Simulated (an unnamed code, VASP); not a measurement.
One calculation of Cu16H2S, two programs

```xyz
19
Lattice="5.1053 0.0000 0.0000 2.5527 4.4213 0.0000 0.0000 0.0000 22.7527" Properties=species:S:1:pos:R:3 pbc="T T T"
Cu    0.0000    0.0000    2.5000
Cu    2.5527    0.0000    2.5000
Cu    1.2763    2.2107    2.5000
Cu    3.8290    2.2107    2.5000
Cu    1.2763    0.7369    4.5842
Cu    3.8290    0.7369    4.5842
Cu    2.5527    2.9476    4.5842
Cu    5.1053    2.9476    4.5842
Cu    5.1052    1.4721    6.5923
Cu    2.5523    1.4574    6.6102
Cu    6.3674    3.6910    6.6124
Cu    3.8425    3.6909    6.6125
Cu   -0.0011   -0.0012    8.6043
Cu    2.5521   -0.0017    8.7475
Cu    1.2724    2.2084    8.6045
Cu    3.8319    2.2076    8.6054
S     2.5250    0.0004   11.1471
H     5.9973    5.3666   11.4796
H     1.4976    0.8410   11.4383
```

Alike in both runs: task single point; functional RPBE; k mesh 6 × 6 × 1; occupations methfessel-paxton of order 1, width 0.1 eV; no spin polarisation.

```csv
,VASP,unnamed code
version,VASP 6.6.1,unnamed code
potentials or method,"VASP PAW PBE potentials, release 64 (Cu, S, H)","scalar-relativistic, plane waves, PAW"
plane-wave cutoff (eV),520,420
valence electrons in the cell,184,312
```

```csv
,VASP,unnamed code,unnamed code less VASP
rms of the force components (eV/Å),0.130,0.120,-0.0100
```

VASP's potentials were made for PBE, not for RPBE. Atom by atom the forces differ by 0.022 eV/Å (rms over components). With one functional, cell and mesh, what is left measures potentials, basis and numerics. VASP's potentials hold 184 valence electrons a cell and the unnamed code's 312, so a difference there can come from the potentials and not from the codes.

Cost of the runs:

|  | VASP | unnamed code |
| --- | --- | --- |
| wall time | not given | 11 s |
| run on | 4 cores (one MPI rank each) | 2 threads |
| processor | Intel Xeon Platinum 8488C (Sapphire Rapids) | AMD EPYC 7R13 (Zen 3) |
| GPUs | none | 1 NVIDIA H100 GPU |
| launch command | `mpirun -np 4 vasp_std > vasp.out` | not recorded |

Each time is that of a single run on a shared host, so it is rough. A run may also have computed things that aren't shown. The unnamed code was a development build. These times show the scale of the cost.
